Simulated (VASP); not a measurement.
# Tb2PbF (P4/mmm) in VASP: further runs

Tb2PbF is run at these levels: PBE; tasks: single point, relaxation of cell and atoms.

Everything below comes from runs of VASP 6.6.1. Logs are shortened: lines on timing, memory, paths and dates and some standing lists are left out, and cuts for length are marked.

**1. The cell of the first run**

It takes space group P4/mmm (No. 123, tetragonal). Conventional cell: a = 3.787 Å, b = 3.787 Å, c = 7.084 Å, α = 90.00°, β = 90.00°, γ = 90.00°. Tb (site symmetry 4/mmm) has 4 Tb at 2.68 Å and 2 Pb at 3.54 Å within 3.6 Å. Within 3.6 Å of Tb (site symmetry 4/mmm) lie 4 Tb at 2.68 Å and 2 F at 3.54 Å. Pb (site symmetry 4/mmm) has 4 F at 2.68 Å and 2 Tb at 3.54 Å within 3.6 Å. Within 3.6 Å of F (site symmetry 4/mmm) lie 4 Pb at 2.68 Å and 2 Tb at 3.54 Å.

The cell was generated, and may not be a known phase.

**2. Single point, PBE**

The input, INCAR:

```
SYSTEM = Tb2PbF
PREC     = Accurate       ! precision mode
ENCUT    = 600            ! plane-wave cutoff, eV
EDIFF    = 1E-6           ! SCF threshold, eV
ISMEAR   = 0              ! smearing method
SIGMA    = 0.1            ! smearing width, eV
LREAL    = .False.        ! projectors in reciprocal space
LASPH    = .True.         ! aspherical terms in the spheres
NELM     = 200            ! most SCF steps
ALGO     = Normal         ! electronic algorithm
ISIF     = 2              ! what is computed and relaxed
LWAVE    = .False.        ! write WAVECAR
LCHARG   = .False.        ! write CHGCAR
GGA      = PE             ! functional
NBANDS   = 28             ! bands
GGA_COMPAT= .False.      
LMAXMIX  = 6              ! l up to which the mixer works
```

The input, KPOINTS:

```
Automatic mesh
0
Gamma
  4 4 4
  0 0 0
```

The input, POSCAR:

```
Tb2PbF
1.0
    3.7869626200      0.0000000000      0.0000000000
    0.0000000000      3.7869626200      0.0000000000
    0.0000000000      0.0000000000      7.0841832000
Tb Pb F
2 1 1
Direct
    0.5000000000      0.5000000000      0.0000000000
    0.0000000000      0.0000000000      0.0000000000
    0.5000000000      0.5000000000      0.5000000000
    0.0000000000      0.0000000000      0.5000000000
```

Potentials or basis: VASP PAW PBE potentials, release 64 (Tb_3, Pb_d, F), 4f in core.

On the command line:

```bash
$ cat potpaw_PBE.64/Tb_3/POTCAR potpaw_PBE.64/Pb_d/POTCAR potpaw_PBE.64/F/POTCAR > POTCAR
$ mpirun -np 1 vasp_std > vasp.out
```

OUTCAR:

```text
SYSTEM = Tb2PbF
   PREC = Accurate
   ENCUT = 600
   EDIFF = 1E-6
   ISMEAR = 0
   LREAL = .False.
   LASPH = .True.
   NELM = 200
   ISIF = 2
   GGA = PE

 ion  position               nearest neighbor table
   1  0.500  0.500  0.000-   2 2.68   2 2.68   2 2.68   2 2.68   3 3.54   3 3.54
   2  0.000  0.000  0.000-   1 2.68   1 2.68   1 2.68   1 2.68
   3  0.500  0.500  0.500-   4 2.68   4 2.68   4 2.68   4 2.68   1 3.54   1 3.54
   4  0.000  0.000  0.500-   3 2.68   3 2.68   3 2.68   3 2.68

  LATTYP: Found a simple tetragonal cell.
 ALAT       =     3.7869626200
 C/A-ratio  =     1.8706768223

  Lattice vectors:

 A1 = (   3.7869626200,   0.0000000000,   0.0000000000)
 A2 = (   0.0000000000,   3.7869626200,   0.0000000000)
 A3 = (   0.0000000000,   0.0000000000,   7.0841832000)

Analysis of symmetry for initial positions (statically):
=====================================================================
 Subroutine PRICEL returns:
 Original cell was already a primitive cell.

 Routine SETGRP: Setting up the symmetry group for a
 simple tetragonal supercell.

 Subroutine GETGRP returns: Found 16 space group operations
 (whereof 16 operations were pure point group operations)
 out of a pool of 16 trial point group operations.

The static configuration has the point symmetry D_4h.

Analysis of symmetry for dynamics (positions and initial velocities):
=====================================================================
 Subroutine PRICEL returns:
 Original cell was already a primitive cell.

 Routine SETGRP: Setting up the symmetry group for a
 simple tetragonal supercell.

 Subroutine GETGRP returns: Found 16 space group operations
 (whereof 16 operations were pure point group operations)
 out of a pool of 16 trial point group operations.

The dynamic configuration has the point symmetry D_4h.

 Subroutine INISYM returns: Found 16 space group operations
 (whereof 16 operations are pure point group operations),
 and found     1 'primitive' translations

----------------------------------------------------------------------------------------

                                     Primitive cell

  volume of cell :     101.5949

  direct lattice vectors                    reciprocal lattice vectors
     3.786962620  0.000000000  0.000000000     0.264063869  0.000000000  0.000000000
     0.000000000  3.786962620  0.000000000     0.000000000  0.264063869  0.000000000
     0.000000000  0.000000000  7.084183200     0.000000000  0.000000000  0.141159534

  length of vectors
     3.786962620  3.786962620  7.084183200     0.264063869  0.264063869  0.141159534

  position of ions in fractional coordinates (direct lattice)
     0.500000000  0.500000000  0.000000000
     0.000000000  0.000000000  0.000000000
     0.500000000  0.500000000  0.500000000
     0.000000000  0.000000000  0.500000000

  ion indices of the primitive-cell ions
   primitive index   ion index
                 1           1
                 2           2
                 3           3
                 4           4

----------------------------------------------------------------------------------------

 KPOINTS: Automatic mesh

Automatic generation of k-mesh.
 Grid dimensions read from file:
 generate k-points for:    4    4    4

 Generating k-lattice:

  Cartesian coordinates                     Fractional coordinates (reciprocal lattice)
     0.066015967  0.000000000  0.000000000     0.250000000  0.000000000  0.000000000
     0.000000000  0.066015967  0.000000000     0.000000000  0.250000000  0.000000000
     0.000000000  0.000000000  0.035289884     0.000000000  0.000000000  0.250000000

  Length of vectors
     0.066015967  0.066015967  0.035289884

  Shift w.r.t. Gamma in fractional coordinates (k-lattice)
     0.000000000  0.000000000  0.000000000

 Subroutine IBZKPT returns following result:
 ===========================================

 Found     18 irreducible k-points:

 Following reciprocal coordinates:
            Coordinates               Weight
  0.000000  0.000000  0.000000      1.000000
  0.250000  0.000000  0.000000      4.000000
  0.500000  0.000000  0.000000      2.000000
  0.250000  0.250000  0.000000      4.000000
  0.500000  0.250000  0.000000      4.000000
  0.500000  0.500000  0.000000      1.000000
[... 10 lines left out ...]
  0.500000  0.250000  0.500000      4.000000
  0.500000  0.500000  0.500000      1.000000
   k-points           NKPTS =     18   k-points in BZ     NKDIM =     18   number of bands    NBANDS=     28
   number of dos      NEDOS =    301   number of ions     NIONS =      4
   total plane-waves  NPLWV =  54000
   dimension x,y,z NGX =    30 NGY =   30 NGZ =   60
   dimension x,y,z NGXF=    60 NGYF=   60 NGZF=  120
   ions per type =               2   1   1
   NGX,Y,Z   is equivalent  to a cutoff of  13.17, 13.17, 14.08 a.u.
   NGXF,Y,Z  is equivalent  to a cutoff of  26.34, 26.34, 28.16 a.u.
 SYSTEM =  Tb2PbF
   PREC   = accura    normal or accurate (medium, high low for compatibility)
   ISTART =      0    job   : 0-new  1-cont  2-samecut
   ICHARG =      2    charge: 1-file 2-atom 10-const
   ISPIN  =      1    spin polarized calculation?
   LNONCOLLINEAR =      F non collinear calculations
   LSORBIT =      F    spin-orbit coupling
   LASPH  =      T    aspherical Exc in radial PAW
   ENCUT  =  600.0 eV  44.10 Ry    6.64 a.u.   7.56  7.56 14.15*2*pi/ulx,y,z
   NELM   =    200;   NELMIN=  2; NELMDL= -5     # of ELM steps
   EDIFF  = 0.1E-05   stopping-criterion for ELM
   LREAL  =      F    real-space projection
   EDIFFG = 0.1E-04   stopping-criterion for IOM
   NSW    =      0    number of steps for IOM
   IBRION =     -1    ionic relax: 0-MD 1-quasi-New 2-CG
   NFREE  =      0    steps in history (QN), initial steepest desc. (CG)
   ISIF   =      2    stress and relaxation
   ISYM   =      2    0-nonsym 1-usesym 2-fastsym
   POTIM  = 0.5000    time-step for ionic-motion
   TEBEG  =    0.0;   TEEND  =   0.0 temperature during run
   PSTRESS=    0.0 pullay stress
   NELECT =      39.0000    total number of electrons
   NUPDOWN=      -1.0000    fix difference up-down
   EMIN   =  10.00;   EMAX   =-10.00  energy-range for DOS
   EFERMI =   0.00;   METHOD = LEGACY
   ISMEAR =     0;   SIGMA  =   0.10  broadening in eV -4-tet -1-fermi 0-gaus
   EFERMI_NEDOS =   21; number of points for ismear=-14 and -15
   IALGO  =     38    algorithm
   IMIX   =      4    mixing-type and parameters
     AMIX     =   0.40;   BMIX     =  1.00
     AMIX_MAG =   1.60;   BMIX_MAG =  1.00
  volume/ion in A,a.u.               =      25.40       171.40
  Fermi-wavevector in a.u.,A,eV,Ry     =   1.189796  2.248388 19.260598  1.415614
  Thomas-Fermi vector in A             =   2.325895
   LORBIT       =      0    0 simple, 1 ext, 2 COOP (PROOUT), +10 PAW based schemes
   GGA     = PE    functional components
   LHFCALC =     F    Hartree Fock is set to
   AEXX    =    0.0000 exact exchange contribution
   IVDW    =     0    specifies the selected vdW correction
   LEPSILON=     F    determine dielectric tensor
   LRPA    =     F    only Hartree local field effects (RPA)
 non-spin polarized calculation
 Gauss-broadening in eV      SIGMA  =   0.10
  energy-cutoff  :      600.00
  volume of cell :      101.59
 maximum number of plane-waves:      3412
   NGX = 15   NGY = 15   NGZ = 29

 number of electron      39.0000013 magnetization

 Free energy of the ion-electron system (eV)
  ---------------------------------------------------
  ext. energy  EPLUGINS =         0.00000000
  ---------------------------------------------------
  free energy    TOTEN  =       -13.73396922 eV

  energy without entropy =      -13.70803675  energy(sigma->0) =      -13.72100298

 E-fermi :   4.0860     XC(G=0):  -9.7753

 val. band max:        4.0781571190   @ k =   0.2500   0.2500   0.5000
 cond. band min:       4.1272734007   @ k =   0.2500   0.0000   0.5000
 fundamental gap:      0.0491162817
 Fermi energy:         4.0859586375

 k-point     1 :       0.0000    0.0000    0.0000
  band No.  band energies     occupation
      1     -19.8696      2.00000
      2     -19.8696      2.00000
      3     -19.1443      2.00000
      4     -18.7564      2.00000
      5     -17.6124      2.00000
      6     -16.7405      2.00000
[... 20 lines left out ...]
     27      10.3498      0.00000
     28      11.1048      0.00000

 k-point     2 :       0.2500    0.0000    0.0000
  band No.  band energies     occupation
      1     -19.5630      2.00000
      2     -19.4986      2.00000
      3     -19.1114      2.00000
      4     -18.6102      2.00000
      5     -17.7589      2.00000
      6     -17.3936      2.00000
[... 20 lines left out ...]
     27       8.6919      0.00000
     28       9.5013      0.00000

 k-point     3 :       0.5000    0.0000    0.0000
  band No.  band energies     occupation
      1     -19.0782      2.00000
      2     -18.7553      2.00000
      3     -18.6141      2.00000
      4     -18.5252      2.00000
      5     -18.3799      2.00000
      6     -18.3704      2.00000
[... 20 lines left out ...]
     27       7.6919      0.00000
     28       7.9743      0.00000

 k-point     4 :       0.2500    0.2500    0.0000
  band No.  band energies     occupation
      1     -20.2031      2.00000
      2     -19.1005      2.00000
      3     -18.8629      2.00000
      4     -18.5054      2.00000
      5     -18.2570      2.00000
      6     -17.8471      2.00000
[... 392 lines left out ...]
     27       8.9429      0.00000
     28       9.9666      0.00000

 k-point    17 :       0.5000    0.2500    0.5000
  band No.  band energies     occupation
      1     -19.9720      2.00000
      2     -19.9673      2.00000
      3     -19.0931      2.00000
      4     -18.3494      2.00000
      5     -17.9853      2.00000
      6     -17.0269      2.00000
[... 20 lines left out ...]
     27       9.2417      0.00000
     28       9.4217      0.00000

 k-point    18 :       0.5000    0.5000    0.5000
  band No.  band energies     occupation
      1     -20.5126      2.00000
      2     -20.5126      2.00000
      3     -19.1041      2.00000
      4     -18.3334      2.00000
      5     -17.9678      2.00000
      6     -16.3316      2.00000
[... 20 lines left out ...]
     27       8.7574      0.00000
     28       8.9130      0.00000

------------------------ aborting loop because EDIFF is reached ----------------------------------------

  FORCE on cell =-STRESS in cart. coord.  units (eV):
  Direction    XX          YY          ZZ          XY          YZ          ZX
  --------------------------------------------------------------------------------------
  -------------------------------------------------------------------------------------
  Total       10.3541517     10.3541517     -5.0561066      0.0000000     -0.0000000      0.0000000
  in kB      163.2876301    163.2876301    -79.7360986      0.0000000     -0.0000000      0.0000000
  external PRESSURE =      82.2797205 kB  Pullay stress =       0.0000000 kB

 VOLUME and BASIS-vectors are now :
 -----------------------------------------------------------------------------
  energy-cutoff  :      600.00
  volume of cell :      101.59
      direct lattice vectors                 reciprocal lattice vectors
     3.786962620  0.000000000  0.000000000     0.264063869  0.000000000  0.000000000
     0.000000000  3.786962620  0.000000000     0.000000000  0.264063869  0.000000000
     0.000000000  0.000000000  7.084183200     0.000000000  0.000000000  0.141159534

 POSITION                                       TOTAL-FORCE (eV/Angst)
 -----------------------------------------------------------------------------------
      1.89348      1.89348      0.00000         0.000000      0.000000      0.000000
      0.00000      0.00000      0.00000         0.000000      0.000000      0.000000
      1.89348      1.89348      3.54209         0.000000      0.000000      0.000000
      0.00000      0.00000      3.54209         0.000000      0.000000      0.000000
 -----------------------------------------------------------------------------------
    total drift:                                0.000000      0.000000      0.000000

  FREE ENERGIE OF THE ION-ELECTRON SYSTEM (eV)
  ---------------------------------------------------
  free  energy   TOTEN  =       -13.7339692188 eV

  energy  without entropy=      -13.7080367507  energy(sigma->0) =      -13.72100298
```

It took 24 s on 1 thread of Intel Xeon 6975P-C (Granite Rapids), shared host; peak memory 0.25 GiB.

What came out:

```
Free energy            : -13.7340 eV
Pressure               : 8.2 GPa
Band gap on the k mesh : zero (an odd number of electrons rules out a gap without spin polarisation)
```

Caveat: the k points lie up to 0.41 Å⁻¹ apart, too coarse for converged energies and pressures of a metal; spin-orbit coupling is left out, which moves the levels of the heavy elements; the 4f electrons are frozen in the core, so they carry no moment and show no levels; the run has no spin polarisation.

**3. Single point, PBE**

This run uses another cell than the first one, of 29.48 Å³/atom.

The input, INCAR:

```
PREC     = Accurate       # precision mode
ENCUT    = 600            # plane-wave cutoff, eV
EDIFF    = 1E-6           # SCF threshold, eV
ISMEAR   = 0              # smearing method
SIGMA    = 0.1            # smearing width, eV
LREAL    = False          # projectors in reciprocal space
LASPH    = True           # aspherical terms in the spheres
NELM     = 200            # most SCF steps
ALGO     = Normal         # electronic algorithm
ISIF     = 2              # what is computed and relaxed
LWAVE    = False          # write WAVECAR
LCHARG   = True           # write CHGCAR
GGA      = PE             # functional
LELF     = True           # ELF
LVHAR    = True         
NBANDS   = 28             # bands
GGA_COMPAT= False        
LMAXMIX  = 6              # l up to which the mixer works
```

The input, KPOINTS:

```
regular mesh
0
Gamma
  4 4 4
```

The input, POSCAR:

```
Tb2PbF
1.0
    4.4521108626      0.0000000000      0.0000000000
    0.0000000000      4.4521108626      0.0000000000
    0.0000000000      0.0000000000      5.9501354899
Tb Pb F
2 1 1
Direct
    0.5000000000      0.5000000000      0.0000000000
    0.0000000000      0.0000000000      0.0000000000
    0.5000000000      0.5000000000      0.5000000000
    0.0000000000      0.0000000000      0.5000000000
```

Potentials or basis: VASP PAW PBE potentials, release 64 (Tb_3, Pb_d, F), 4f in core.

On the command line:

```bash
$ cat potpaw_PBE.64/Tb_3/POTCAR potpaw_PBE.64/Pb_d/POTCAR potpaw_PBE.64/F/POTCAR > POTCAR
$ mpirun -np 1 vasp_std > vasp.out
```

Wall time 25 s (1 thread of Intel Xeon 6975P-C (Granite Rapids), shared host); peak memory 0.27 GiB.

The run converged. Its results:

- Free energy: -15.6096 eV
- Pressure: -0.1 GPa
- Band gap on the k mesh: zero (an odd number of electrons rules out a gap without spin polarisation)

Stress tensor (GPa, compression positive):
```
 0.03  0.00  0.00
 0.00  0.03  0.00
 0.00  0.00 -0.44
```

Levels at points of the mesh, in eV from the Fermi level:
| k point | band 16 | band 17 | band 18 | band 19 | band 20 | band 21 | band 22 | band 23 | band 24 | band 25 |
| --- | --- | --- | --- | --- | --- | --- | --- | --- | --- | --- |
| (0.00, 0.00, 0.00) | -3.51 | -2.71 | -1.65 | -0.46 | 0.02 | 1.09 | 1.09 | 2.53 | 2.53 | 2.64 |
| (0.50, 0.00, 0.00) | -3.11 | -1.48 | -0.39 | -0.13 | 1.11 | 1.13 | 1.45 | 2.23 | 2.47 | 2.51 |
| (0.50, 0.50, 0.00) | -3.64 | -0.47 | -0.35 | -0.28 | -0.28 | 0.56 | 0.56 | 1.06 | 2.74 | 3.33 |
| (0.00, 0.00, 0.50) | -3.56 | -3.00 | -1.63 | -0.90 | -0.46 | 0.51 | 0.51 | 3.78 | 3.78 | 3.84 |
| (0.50, 0.00, 0.50) | -3.08 | -2.11 | -1.16 | -0.42 | 0.35 | 0.97 | 1.62 | 1.94 | 2.19 | 2.62 |
| (0.50, 0.50, 0.50) | -3.94 | -1.74 | -0.72 | -0.72 | -0.38 | 0.01 | 2.07 | 2.07 | 3.15 | 3.15 |

Caveat: spin-orbit coupling is left out, which moves the levels of the heavy elements; the 4f electrons are frozen in the core, so they carry no moment and show no levels; the run has no spin polarisation.

(Continued in part 2 of 2.)

The gap in the log of VASP goes by the Fermi energy; the results here count the filled bands.